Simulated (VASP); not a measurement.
# TaS2 (v_hb.b) in VASP: single point with PBEsol+D3(BJ)

Aim: the single point of TaS2 (v_hb.b) with PBEsol+D3(BJ).

Program: VASP 6.6.1. These are calculated values, not measurements. Logs are shortened: lines on timing, memory, paths and dates and some standing lists are left out, and cuts for length are marked.

## (1) The cell of the first run

The cell holds a slab with vacuum, 3 atoms: a = 3.274 Å, b = 3.274 Å, c = 24.680 Å, α = 90.00°, β = 90.00°, γ = 120.00°.

## (2) Single point, PBEsol+D3(BJ)

File INCAR:

```
SYSTEM = TaS2
ALGO = Normal
DIPOL = 0.5 0.5 0.624
EDIFF = 1E-6
ENCUT = 400
GGA = PS
GGA_COMPAT = .False.
IDIPOL = 3
ISIF = 2
ISMEAR = 0
IVDW = 12
LASPH = .True.
LCHARG = .True.
LDIPOL = .True.
LELF = .True.
LREAL = .False.
LVACPOTAV = .True.
LVHAR = .True.
LWAVE = .False.
NBANDS = 18
NELM = 120
NELMDL = -8
PREC = Accurate
SIGMA = 0.04
```

File KPOINTS:

```
k-points
0
Gamma
  12 12 1
  0 0 0
```

File POSCAR:

```
TaS2
1.0
    3.2742289467      0.0000000000      0.0000000000
   -1.6371144734      2.8355654456      0.0000000000
    0.0000000000      0.0000000000     24.6800000000
S Ta
2 1
Direct
    0.3333333333      0.6666666667      0.5609734012
    0.3333333333      0.6666666667      0.6875263921
    0.6666666667      0.3333333333      0.6241488211
```

Potentials or basis: VASP PAW PBE potentials, release 64 (S, Ta_pv).

Command:

```console
cat potpaw_PBE.64/S/POTCAR potpaw_PBE.64/Ta_pv/POTCAR > POTCAR
mpirun -np 1 vasp_std > vasp.out
```

OUTCAR:

```text
SYSTEM = TaS2
   EDIFF = 1E-6
   ENCUT = 400
   GGA = PS
   ISIF = 2
   ISMEAR = 0
   IVDW = 12
   LASPH = .True.
   LREAL = .False.
   NELM = 120
   NELMDL = -8
   PREC = Accurate
 IVDW          = 12

 ion  position               nearest neighbor table
   1  0.333  0.667  0.561-   3 2.45   3 2.45   3 2.45
   2  0.333  0.667  0.688-   3 2.45   3 2.45   3 2.45
   3  0.667  0.333  0.624-   1 2.45   1 2.45   1 2.45   2 2.45   2 2.45   2 2.45

  LATTYP: Found a hexagonal cell.
 ALAT       =     3.2742289467
 C/A-ratio  =     7.5376524983

  Lattice vectors:

 A1 = (   3.2742289467,   0.0000000000,   0.0000000000)
 A2 = (  -1.6371144734,   2.8355654456,   0.0000000000)
 A3 = (   0.0000000000,   0.0000000000,  24.6800000000)

Analysis of symmetry for initial positions (statically):
=====================================================================
 Subroutine PRICEL returns:
 Original cell was already a primitive cell.

 Routine SETGRP: Setting up the symmetry group for a
 hexagonal supercell.

 Subroutine GETGRP returns: Found  6 space group operations
 (whereof  6 operations were pure point group operations)
 out of a pool of 24 trial point group operations.

The static configuration has the point symmetry C_3v.

Analysis of symmetry for dynamics (positions and initial velocities):
=====================================================================
 Subroutine PRICEL returns:
 Original cell was already a primitive cell.

 Routine SETGRP: Setting up the symmetry group for a
 hexagonal supercell.

 Subroutine GETGRP returns: Found  6 space group operations
 (whereof  6 operations were pure point group operations)
 out of a pool of 24 trial point group operations.

The dynamic configuration has the point symmetry C_3v.

 Subroutine INISYM returns: Found  6 space group operations
 (whereof  6 operations are pure point group operations),
 and found     1 'primitive' translations

----------------------------------------------------------------------------------------

                                     Primitive cell

  volume of cell :     229.1363

  direct lattice vectors                    reciprocal lattice vectors
     3.274228947  0.000000000  0.000000000     0.305415417  0.176331673  0.000000000
    -1.637114473  2.835565446  0.000000000     0.000000000  0.352663347  0.000000000
     0.000000000  0.000000000 24.680000000     0.000000000  0.000000000  0.040518639

  length of vectors
     3.274228947  3.274228947 24.680000000     0.352663347  0.352663347  0.040518639

  position of ions in fractional coordinates (direct lattice)
     0.333333333  0.666666667  0.560973401
     0.333333333  0.666666667  0.687526392
     0.666666667  0.333333333  0.624148821

  ion indices of the primitive-cell ions
   primitive index   ion index
                 1           1
                 2           2
                 3           3

----------------------------------------------------------------------------------------

 KPOINTS: k-points

Automatic generation of k-mesh.
 Grid dimensions read from file:
 generate k-points for:   12   12    1

 Generating k-lattice:

  Cartesian coordinates                     Fractional coordinates (reciprocal lattice)
     0.025451285  0.014694306  0.000000000     0.083333333  0.000000000  0.000000000
     0.000000000  0.029388612  0.000000000     0.000000000  0.083333333  0.000000000
     0.000000000  0.000000000  0.040518639     0.000000000  0.000000000  1.000000000

  Length of vectors
     0.029388612  0.029388612  0.040518639

  Shift w.r.t. Gamma in fractional coordinates (k-lattice)
     0.000000000  0.000000000  0.000000000

 Subroutine IBZKPT returns following result:
 ===========================================

 Found     19 irreducible k-points:

 Following reciprocal coordinates:
            Coordinates               Weight
  0.000000  0.000000  0.000000      1.000000
  0.083333  0.000000  0.000000      6.000000
  0.166667 -0.000000  0.000000      6.000000
  0.250000  0.000000  0.000000      6.000000
  0.333333  0.000000  0.000000      6.000000
  0.416667  0.000000  0.000000      6.000000
[... 11 lines left out ...]
  0.333333  0.250000  0.000000     12.000000
  0.333333  0.333333  0.000000      2.000000
   k-points           NKPTS =     19   k-points in BZ     NKDIM =     19   number of bands    NBANDS=     18
   number of dos      NEDOS =    301   number of ions     NIONS =      3
   total plane-waves  NPLWV =  93312
   dimension x,y,z NGX =    24 NGY =   24 NGZ =  162
   dimension x,y,z NGXF=    48 NGYF=   48 NGZF=  324
   ions per type =               2   1
   NGX,Y,Z   is equivalent  to a cutoff of  12.19, 12.19, 10.91 a.u.
   NGXF,Y,Z  is equivalent  to a cutoff of  24.37, 24.37, 21.82 a.u.
 SYSTEM =  TaS2
   PREC   = accura    normal or accurate (medium, high low for compatibility)
   ISTART =      0    job   : 0-new  1-cont  2-samecut
   ICHARG =      2    charge: 1-file 2-atom 10-const
   ISPIN  =      1    spin polarized calculation?
   LNONCOLLINEAR =      F non collinear calculations
   LSORBIT =      F    spin-orbit coupling
   LASPH  =      T    aspherical Exc in radial PAW
   ENCUT  =  400.0 eV  29.40 Ry    5.42 a.u.   5.34  5.34 40.25*2*pi/ulx,y,z
   NELM   =    120;   NELMIN=  2; NELMDL= -8     # of ELM steps
   EDIFF  = 0.1E-05   stopping-criterion for ELM
   LREAL  =      F    real-space projection
   EDIFFG = 0.1E-04   stopping-criterion for IOM
   NSW    =      0    number of steps for IOM
   IBRION =     -1    ionic relax: 0-MD 1-quasi-New 2-CG
   NFREE  =      0    steps in history (QN), initial steepest desc. (CG)
   ISIF   =      2    stress and relaxation
   ISYM   =      2    0-nonsym 1-usesym 2-fastsym
   POTIM  = 0.5000    time-step for ionic-motion
   TEBEG  =    0.0;   TEEND  =   0.0 temperature during run
   PSTRESS=    0.0 pullay stress
   NELECT =      23.0000    total number of electrons
   NUPDOWN=      -1.0000    fix difference up-down
   EMIN   =  10.00;   EMAX   =-10.00  energy-range for DOS
   EFERMI =   0.00;   METHOD = LEGACY
   ISMEAR =     0;   SIGMA  =   0.04  broadening in eV -4-tet -1-fermi 0-gaus
   EFERMI_NEDOS =   21; number of points for ismear=-14 and -15
   IALGO  =     38    algorithm
   IMIX   =      4    mixing-type and parameters
     AMIX     =   0.40;   BMIX     =  1.00
     AMIX_MAG =   1.60;   BMIX_MAG =  1.00
  volume/ion in A,a.u.               =      76.38       515.43
  Fermi-wavevector in a.u.,A,eV,Ry     =   0.760827  1.437755  7.875846  0.578858
  Thomas-Fermi vector in A             =   1.859932
   LORBIT       =      0    0 simple, 1 ext, 2 COOP (PROOUT), +10 PAW based schemes
   GGA     = PS    functional components
   LHFCALC =     F    Hartree Fock is set to
   AEXX    =    0.0000 exact exchange contribution
   IVDW    =    12    specifies the selected vdW correction
   LEPSILON=     F    determine dielectric tensor
   LRPA    =     F    only Hartree local field effects (RPA)
 non-spin polarized calculation
 Gauss-broadening in eV      SIGMA  =   0.04
  energy-cutoff  :      400.00
  volume of cell :      229.14
 maximum number of plane-waves:      4245
 NGX is ok and might be reduce to    24
   NGX = 11   NGY = 11   NGZ = 81

 dipolmoment           0.000000      0.000000     -0.000000 electrons x Angstroem

 number of electron      22.9999998 magnetization

 dipolmoment           0.000000      0.000000      0.000610 electrons x Angstroem

 Free energy of the ion-electron system (eV)
  ---------------------------------------------------
  ext. energy  EPLUGINS =         0.00000000
  ---------------------------------------------------
  free energy    TOTEN  =       -24.59034429 eV

  energy without entropy =      -24.58912113  energy(sigma->0) =      -24.58973271

 E-fermi :  -3.2971     XC(G=0):  -3.0348

 val. band max:       -3.3007049531   @ k =   0.2500   0.0000   0.0000
 cond. band min:      -3.2130946718   @ k =   0.3333   0.1667   0.0000
 fundamental gap:      0.0876102813
 Fermi energy:        -3.2971208849

 k-point     1 :       0.0000    0.0000    0.0000
  band No.  band energies     occupation
      1     -37.6216      2.00000
      2     -37.4664      2.00000
      3     -37.4664      2.00000
      4     -17.4344      2.00000
      5     -15.7938      2.00000
      6      -9.0272      2.00000
[... 10 lines left out ...]
     17       1.6186      0.00000
     18       2.4205      0.00000

 k-point     2 :       0.0833    0.0000    0.0000
  band No.  band energies     occupation
      1     -37.6168      2.00000
      2     -37.4917      2.00000
      3     -37.4721      2.00000
      4     -17.3275      2.00000
      5     -15.7616      2.00000
      6      -8.8991      2.00000
[... 10 lines left out ...]
     17       2.0720      0.00000
     18       2.5533      0.00000

 k-point     3 :       0.1667   -0.0000    0.0000
  band No.  band energies     occupation
      1     -37.6037      2.00000
      2     -37.5602      2.00000
      3     -37.4878      2.00000
      4     -17.0248      2.00000
      5     -15.6707      2.00000
      6      -8.5524      2.00000
[... 10 lines left out ...]
     17       2.7673      0.00000
     18       2.9327      0.00000

 k-point     4 :       0.2500    0.0000    0.0000
  band No.  band energies     occupation
      1     -37.6523      2.00000
      2     -37.5857      2.00000
      3     -37.5091      2.00000
      4     -16.5807      2.00000
      5     -15.5381      2.00000
      6      -8.1975      2.00000
[... 10 lines left out ...]
     17       3.3294      0.00000
     18       3.5181      0.00000

 k-point     5 :       0.3333    0.0000    0.0000
  band No.  band energies     occupation
      1     -37.7427      2.00000
      2     -37.5677      2.00000
      3     -37.5303      2.00000
      4     -16.0882      2.00000
      5     -15.3942      2.00000
      6      -8.5032      2.00000
[... 10 lines left out ...]
     17       3.5876      0.00000
     18       4.1848      0.00000

 k-point     6 :       0.4167    0.0000    0.0000
  band No.  band energies     occupation
      1     -37.8079      2.00000
      2     -37.5544      2.00000
      3     -37.5457      2.00000
      4     -15.6832      2.00000
      5     -15.2799      2.00000
      6      -8.9789      2.00000
[... 10 lines left out ...]
     17       2.8213      0.00000
     18       4.5930      0.00000

 k-point     7 :       0.5000    0.0000    0.0000
  band No.  band energies     occupation
      1     -37.8316      2.00000
      2     -37.5513      2.00000
      3     -37.5496      2.00000
      4     -15.5220      2.00000
      5     -15.2359      2.00000
      6      -9.1678      2.00000
[... 10 lines left out ...]
     17       2.2287      0.00000
     18       4.7194      0.00000

 k-point     8 :       0.0833    0.0833    0.0000
  band No.  band energies     occupation
      1     -37.6078      2.00000
      2     -37.5373      2.00000
      3     -37.4841      2.00000
      4     -17.1225      2.00000
      5     -15.6999      2.00000
      6      -8.6586      2.00000
[... 10 lines left out ...]
     17       2.6188      0.00000
     18       2.8097      0.00000
[... 124 lines left out ...]
     17       4.2040      0.00000
     18       4.6136      0.00000

 k-point    15 :       0.3333    0.1667    0.0000
  band No.  band energies     occupation
      1     -37.7863      2.00000
      2     -37.5987      2.00000
      3     -37.5496      2.00000
      4     -15.5375      2.00000
      5     -15.2191      2.00000
      6      -8.6567      2.00000
[... 10 lines left out ...]
     17       3.4187      0.00000
     18       5.1137      0.00000

 k-point    16 :       0.4167    0.1667    0.0000
  band No.  band energies     occupation
      1     -37.8020      2.00000
      2     -37.6086      2.00000
      3     -37.5454      2.00000
      4     -15.3962      2.00000
      5     -15.1764      2.00000
      6      -8.7735      2.00000
[... 10 lines left out ...]
     17       2.8813      0.00000
     18       5.5805      0.00000

 k-point    17 :       0.2500    0.2500    0.0000
  band No.  band energies     occupation
      1     -37.7648      2.00000
      2     -37.6208      2.00000
      3     -37.5496      2.00000
      4     -15.5426      2.00000
      5     -15.2134      2.00000
      6      -8.4142      2.00000
[... 10 lines left out ...]
     17       4.0099      0.00000
     18       4.9730      0.00000

 k-point    18 :       0.3333    0.2500    0.0000
  band No.  band energies     occupation
      1     -37.7693      2.00000
      2     -37.6572      2.00000
      3     -37.5430      2.00000
      4     -15.3235      2.00000
      5     -15.1401      2.00000
      6      -8.3704      2.00000
[... 10 lines left out ...]
     17       3.5643      0.00000
     18       4.8043      0.00000

 k-point    19 :       0.3333    0.3333    0.0000
  band No.  band energies     occupation
      1     -37.7423      2.00000
      2     -37.6996      2.00000
      3     -37.5406      2.00000
      4     -15.2438      2.00000
      5     -15.1086      2.00000
      6      -8.3998      2.00000
[... 10 lines left out ...]
     17       3.8830      0.00000
     18       4.1622      0.00000

------------------------ aborting loop because EDIFF is reached ----------------------------------------

 Edisp (eV)   -0.71699

 E8    (eV) :    -0.4881

  FORCE on cell =-STRESS in cart. coord.  units (eV):
  Direction    XX          YY          ZZ          XY          YZ          ZX
  --------------------------------------------------------------------------------------
  -------------------------------------------------------------------------------------
  Total       0.03410     0.03410     0.08600    -0.00000     0.00000     0.00000
  in kB       0.23843     0.23843     0.60135    -0.00000     0.00000     0.00000
  external pressure =        0.36 kB  Pullay stress =        0.00 kB

 VOLUME and BASIS-vectors are now :
 -----------------------------------------------------------------------------
  energy-cutoff  :      400.00
  volume of cell :      229.14
      direct lattice vectors                 reciprocal lattice vectors
     3.274228947  0.000000000  0.000000000     0.305415417  0.176331673  0.000000000
    -1.637114473  2.835565446  0.000000000     0.000000000  0.352663347  0.000000000
     0.000000000  0.000000000 24.680000000     0.000000000  0.000000000  0.040518639

 POSITION                                       TOTAL-FORCE (eV/Angst)
 -----------------------------------------------------------------------------------
     -0.00000      1.89038     13.84482        -0.000000      0.000000     -0.066483
     -0.00000      1.89038     16.96815        -0.000000      0.000000      0.005704
      1.63711      0.94519     15.40399         0.000000     -0.000000      0.060779
 -----------------------------------------------------------------------------------
    total drift:                                0.000000     -0.000000      0.000510

  FREE ENERGIE OF THE ION-ELECTRON SYSTEM (eV)
  ---------------------------------------------------
  free  energy   TOTEN  =       -25.3073339170 eV

  energy  without entropy=      -25.3061107499  energy(sigma->0) =      -25.30672233

 vacuum level on the upper side and lower side of the slab         2.655         2.643
```

Run time: 50 s. Hardware: 1 thread of Intel Xeon 6975P-C (Granite Rapids), shared host; peak memory 0.3 GiB.

What came out:

```
Free energy                : -25.3073 eV
Largest force              : 0.066 eV/Å
Dispersion energy per atom : -0.239 eV
```

Forces in eV/Å, atoms in the order of the input:
```
S    0.000  0.000 -0.066
S    0.000  0.000  0.006
Ta   0.000  0.000  0.061
```

Caveat: the PAW data sets were made with another functional, which shifts forces and pressure a little; spin-orbit coupling is left out, which moves the levels of the heavy elements.
